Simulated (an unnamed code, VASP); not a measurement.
**One calculation of HfN, two programs**

```xyz
12
Lattice="3.1940 0.0000 0.0000 0.0000 3.1940 0.0000 0.0000 0.0000 25.2924" Properties=species:S:1:pos:R:3 pbc="T T T"
Hf    0.0000    0.0000    7.1119
Hf    1.5970    1.5970    9.2840
Hf    0.0000    0.0000   11.4678
Hf    1.5970    1.5970   13.8246
Hf    0.0000    0.0000   16.0085
Hf    1.5970    1.5970   18.1805
N     1.5970    1.5970    6.9055
N     0.0000    0.0000    9.2311
N     1.5970    1.5970   11.5703
N     0.0000    0.0000   13.7221
N     1.5970    1.5970   16.0614
N     0.0000    0.0000   18.3870
```

Alike in both runs: functional PBE; dispersion D3(BJ); k mesh 12 × 12 × 1; occupations methfessel-paxton of order 1, width 0.1 eV; no spin polarisation.

The unnamed code relaxed the structure, and its values are those at the end. VASP's run is a single point on that final structure, the one shown.

|  | VASP | unnamed code |
| --- | --- | --- |
| version | VASP 6.6.1 | unnamed code |
| potentials or method | VASP PAW PBE potentials, release 64 (Hf_pv, N) | scalar-relativistic, plane waves, PAW |
| plane-wave cutoff (eV) | 520 | 420 |
| valence electrons in the cell | 90 | 186 |

VASP gave:

| Property | Result |
| --- | --- |
| gap on the k mesh at the Fermi level (eV) | none |
| rms of the force components (eV/Å) | 0.024 |

Which values does the unnamed code return?

gap on the k mesh at the Fermi level (eV): none; rms of the force components (eV/Å): 0.000.

A gap of «none» marks a metal or a gap that the smearing closes. VASP's potentials hold 90 valence electrons a cell and the unnamed code's 186, so a difference there can come from the potentials and not from the codes. The unnamed code's warnings: vacuum below fermi, vacuum density over bound, xc potential rough in thin density.

Spin-orbit coupling is off throughout.

Time and hardware:

|  | unnamed code | VASP |
| --- | --- | --- |
| wall time | 260 s | not given |
| run on | 4 threads | 1 core |
| processor | Intel Xeon Platinum 8259CL (Skylake/Cascade Lake) | virtual AMD Turin |
| launch command | `dft run input.yaml --threads 4 --pin off --max-ram 10240MiB --backend cpu --events-out ev --progress --plain --runs-dir out` | `mpirun -np 1 vasp_std > vasp.out` |

Each time is that of a single run on a host shared with other jobs, which can slow it. The unnamed code's time covers its whole relaxation, of 7 steps. The unnamed code was a development build. These times show the scale of the cost.
